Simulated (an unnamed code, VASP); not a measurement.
One calculation of Zn4As3, two programs

```xyz
7
Lattice="5.2231 0.0000 0.0000 0.0000 5.2231 0.0000 0.0000 0.0000 5.2231" Properties=species:S:1:pos:R:3 pbc="T T T"
Zn    2.6116    0.0000    0.0000
Zn    0.0000    2.6116    0.0000
Zn    0.0000    0.0000    2.6116
Zn    2.6116    2.6116    2.6116
As    0.0000    2.6116    2.6116
As    2.6116    0.0000    2.6116
As    2.6116    2.6116    0.0000
```

Change from the starting cell: ordered vacancies on the anion sites of rock salt (Pm-3m, No. 221).

Alike in both runs: functional PBE; k mesh 8 × 8 × 8; occupations gaussian, width 0.1 eV; no spin polarisation.

The unnamed code relaxed the structure, and its values are those at the end. VASP's run is a single point on that final structure, the one shown.

|  | VASP | unnamed code |
| --- | --- | --- |
| version | VASP 6.6.1 | unnamed code |
| potentials or method | VASP PAW PBE potentials, release 64 (Zn, As) | scalar-relativistic, plane waves, PAW |
| plane-wave cutoff (eV) | 520 | 420 |
| valence electrons in the cell | 63 | 93 |

|  | VASP | unnamed code | unnamed code less VASP |
| --- | --- | --- | --- |
| gap on the k mesh at the Fermi level (eV) | none | none | - |
| pressure (GPa) | 0.2 | 0.0 | -0.24 |

A gap of «none» marks a metal or a gap that the smearing closes. VASP's potentials hold 63 valence electrons a cell and the unnamed code's 93, so a difference there can come from the potentials and not from the codes.

Cost of the runs:

|  | unnamed code | VASP |
| --- | --- | --- |
| wall time | 91 s | not given |
| run on | 1 thread | 1 core |
| processor | Arm Neoverse V1 | AMD EPYC 9R45 (Zen 5) |
| launch command | `dft run input.yaml --threads 1 --pin off --max-ram 2048MiB --backend cpu --events-out ev --progress --plain --runs-dir out` | `mpirun -np 1 vasp_std > vasp.out` |

Each run was timed once on a host shared with other jobs, which can slow it. The unnamed code's time covers its whole relaxation, of 4 steps. The unnamed code was a development build. These times show the scale of the cost.
